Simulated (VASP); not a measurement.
**FeH6C2: single point with r2SCAN**

Crystal: FeH6C2.

```xyz
9
Lattice="0.0000 2.9527 2.9527 2.9527 0.0000 2.9527 2.9527 2.9527 0.0000" Properties=species:S:1:pos:R:3 pbc="T T T"
H     1.4291    2.9527    2.9527
H     2.9527    1.4291    2.9527
H     4.4762    2.9527    2.9527
H     2.9527    4.4762    2.9527
H     2.9527    2.9527    1.4291
H     2.9527    2.9527    4.4762
Fe    0.0000    0.0000    0.0000
C     1.4763    1.4763    1.4763
C     4.4290    4.4290    4.4290
```

* Program: VASP 6.6.1
* Task: single point
* Functional: r2SCAN
* Potentials or basis: VASP PAW PBE potentials, release 64 (H, Fe, C)
* Cutoff: 520 eV
* k mesh: 5 × 5 × 5
* Occupations: tetrahedron
* Spin: no spin polarisation
* Dipole correction: no
* Charge: -1
* Further INCAR settings: ALGO = Normal; EDIFF = 1e-07; NBANDS = 21; NELECT = 23.0

```json
{"Largest force": "2.490 eV/Å"}
```

Forces on the atoms (eV/Å):
```
H    2.490  0.000  0.000
H    0.000  2.490  0.000
H   -2.490  0.000  0.000
H    0.000 -2.490  0.000
H    0.000  0.000  2.490
H    0.000  0.000 -2.490
Fe   0.000  0.000  0.000
C    0.000  0.000  0.000
C    0.000  0.000  0.000
```

Levels at points of the mesh, in eV from the Fermi level:
```csv
k point,band 8,band 9,band 10,band 11,band 12,band 13,band 14,band 15
"(0.00, 0.00, 0.00)",-3.72,-3.72,-3.72,-2.35,-0.98,-0.98,-0.98,0.02
```

Run time: 2.8 min on 1 thread of Intel Xeon 8259CL, on a shared host, peak memory 0.18 GiB.

Caveat: the k points lie up to 0.37 Å⁻¹ apart, too coarse for converged energies and pressures of a metal; the cell carries a net charge on a neutralising background, which shifts energy and pressure; the cell is charged against a uniform background, so pressure and absolute levels hang on convention; the PAW data sets were made with another functional, which shifts forces and pressure a little; the run has no spin polarisation; tetrahedron occupations give inexact forces and stress in metals. Spin polarisation is off, so any magnetic state and its effect on volume and gap are missing.
